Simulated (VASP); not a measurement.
CsHgBr3, 5 atoms in the cell. It takes space group P4/mmm (No. 123, tetragonal). Conventional cell: a = 5.481 Å, b = 5.481 Å, c = 5.914 Å, α = 90.00°, β = 90.00°, γ = 90.00°. Cs (site symmetry 4/mmm) has 12 Br at 3.88 to 4.03 Å and 8 Hg at 4.88 Å within 5.1 Å. Hg (site symmetry 4/mmm) has 6 Br at 2.74 to 2.96 Å within 3.6 Å. Within 3.6 Å of Br (site symmetry mmm) lie 2 Hg at 2.74 Å. Br (site symmetry 4/mmm) has 2 Hg at 2.96 Å and 4 Cs at 3.88 Å and 8 Br at 4.03 Å within 4.1 Å.  This cell differs from its parent crystal: strain -0.050 along x and y, +0.025 along z.

```yaml
Program: VASP 6.6.1
Task: single point
Functional: PBEsol
Potentials_or_basis: VASP PAW PBE potentials, release 64 (Cs_sv, Hg, Br)
Cutoff: 520 eV
k_mesh: 8 × 8 × 8
Occupations: gaussian, width 0.15 eV
Spin: no spin polarisation
Dipole_correction: no
Further_INCAR_settings: ALGO = Normal; EDIFF = 1e-06; NBANDS = 29
```

Potentials or basis: VASP PAW PBE potentials, release 64 (Cs_sv, Hg, Br).

The run is started by

```bash
$ cat potpaw_PBE.64/Cs_sv/POTCAR potpaw_PBE.64/Hg/POTCAR potpaw_PBE.64/Br/POTCAR > POTCAR
$ mpirun -np 1 vasp_std > vasp.out
```

Hardware: 1 thread of Intel(R) Xeon(R) 6975P-C (Granite Rapids), on a shared host.

Task: Estimate the wall time of this run.

Result: It took 2.9 min on 1 thread of Intel(R) Xeon(R) 6975P-C (Granite Rapids), with other jobs on the host, peak memory 0.53 GiB. Counts: scf iterations 13, k points 75.
